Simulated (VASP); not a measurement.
SiRu: single point with PBEsol

SiRu:

```xyz
2
Lattice="2.8966 0.0000 0.0000 0.0000 2.8966 0.0000 0.0000 0.0000 2.8966" Properties=species:S:1:pos:R:3 pbc="T T T"
Ru    0.0000    0.0000    0.0000
Si    1.4483    1.4483    1.4483
```

* Program: VASP 6.6.1
* Task: single point
* Functional: PBEsol
* Potentials or basis: VASP PAW PBE potentials, release 64 (Ru_pv, Si)
* Cutoff: 500 eV
* k mesh: 9 × 9 × 9
* Occupations: fermi-dirac, width 0.05 eV
* Spin: no spin polarisation
* Dipole correction: no
* Further INCAR settings: ALGO = Normal; EDIFF = 1e-06; NBANDS = 16

```json
{"Pressure": "4.6 GPa", "Band gap on the k mesh": "zero (bands 9 and 10 overlap by 0.30 eV)"}
```

Levels at points of the mesh, in eV from the Fermi level:
| k point | band 6 | band 7 | band 8 | band 9 | band 10 | band 11 | band 12 | band 13 |
| --- | --- | --- | --- | --- | --- | --- | --- | --- |
| (0.00, 0.00, 0.00) | -5.39 | -0.98 | -0.98 | -0.98 | 2.64 | 2.64 | 2.64 | 9.46 |

Run time: 14 s on 1 thread of AMD EPYC 7R43 64-Core Processor (Zen 3), on a shared host, peak memory 0.1 GiB.

Caveat: the cell stands under pressure; the PAW data sets were made with another functional, which shifts forces and pressure a little.
